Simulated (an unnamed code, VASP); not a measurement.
# One calculation of AlAs, two programs

```xyz
2
Lattice="0.0000 2.8400 2.8400 2.8400 0.0000 2.8400 2.8400 2.8400 0.0000" Properties=species:S:1:pos:R:3 pbc="T T T"
Al    0.0000    0.0000    0.0000
As    1.4200    1.4200    1.4200
```

Alike in both runs: task single point; functional LDA; k mesh 6 × 6 × 6; occupations gaussian, width 0.1 eV; no spin polarisation.

```csv
,VASP,unnamed code
version,VASP 6.6.1,unnamed code
potentials or method,"VASP PAW LDA potentials, release 64 (Al, As), cutoff 500 eV","scalar-relativistic, plane waves, PAW"
valence electrons in the cell,8,18
```

The unnamed code gave:

```
gap on the k mesh at the Fermi level (eV) : 1.36
least direct gap on the mesh (eV)         : 1.77
pressure (GPa)                            : -1.9
```

Q: Estimate VASP's values.

A: gap on the k mesh at the Fermi level (eV): 1.35; least direct gap on the mesh (eV): 1.80; pressure (GPa): -1.6.

LDA's correlation is that of Perdew and Zunger in VASP and of Perdew and Wang (1992) in the unnamed code. VASP's potentials hold 8 valence electrons a cell and the unnamed code's 18, so a difference there can come from the potentials and not from the codes.

How long it took:

|  | VASP | unnamed code |
| --- | --- | --- |
| wall time | not given | 0.53 s |
| run on | 1 core | 2 threads |
| processor | Intel Xeon 6975P-C (Granite Rapids) | AMD EPYC 7R13 (Zen 3) |
| launch command | `mpirun -np 1 vasp_std > vasp.out` | `dft run input.yaml --threads 2 --pin off --max-ram 22528MiB --backend cpu --events-out ev --progress --plain --runs-dir out` |

Each time is that of a single run on a shared host, so it is rough. A run may also have computed things that aren't shown. The unnamed code was a development build. These times show the scale of the cost.
